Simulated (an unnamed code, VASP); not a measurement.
# Si5Cl in VASP and in the unnamed code

```
Si Cl
1.0
     3.84203    0.00000    0.00000
    -1.92102    3.32730    0.00000
     0.00000    0.00000   31.49224
Si Cl
10 2
Direct
  0.00000 0.00000 0.28885
  0.66667 0.33333 0.31323
  0.66667 0.33333 0.38800
  0.33333 0.66667 0.41290
  0.33333 0.66667 0.48757
  0.00000 0.00000 0.51243
  0.00000 0.00000 0.58710
  0.66667 0.33333 0.61200
  0.66667 0.33333 0.68677
  0.33333 0.66667 0.71115
  0.33333 0.66667 0.77672
  0.00000 0.00000 0.22328
```

Alike in both runs: functional PBEsol; k mesh 9 × 9 × 1; occupations gaussian, width 0.03 eV; no spin polarisation.

The unnamed code relaxed the structure, and its values are those at the end. VASP's run is a single point on that final structure, the one shown.

|  | VASP | unnamed code |
| --- | --- | --- |
| version | VASP 6.6.1 | unnamed code |
| potentials or method | VASP PAW PBE potentials, release 64 (Si, Cl), cutoff 400 eV | scalar-relativistic, plane waves, PAW |
| valence electrons in the cell | 54 | 54 |

```tsv
	VASP	unnamed code	unnamed code less VASP
gap on the k mesh at the Fermi level (eV)	0.67	0.68	+0.005
least direct gap on the mesh (eV)	1.48	1.48	-0.001
rms of the force components (eV/Å)	0.009	0.000	-0.0087
```

VASP's potentials were made for PBE, not for PBEsol, and the unnamed code warns of the same on its side. The unnamed code's warnings: structure snapped to symmetry.

Cost of the runs:

|  | VASP | unnamed code |
| --- | --- | --- |
| wall time | not given | 39 s |
| run on | 1 core | 2 threads |
| processor | AMD EPYC 7R43 (Zen 3) | Intel Xeon Platinum 8375C (Ice Lake) |
| launch command | `mpirun -np 1 vasp_std > vasp.out` | `dft run input.yaml --threads 2 --pin off --max-ram 5120MiB --backend cpu --events-out ev --progress --plain --runs-dir out` |

Each run was timed once on a host shared with other jobs, which can slow it. The unnamed code's time covers its whole relaxation, of 4 steps. The unnamed code was a development build.
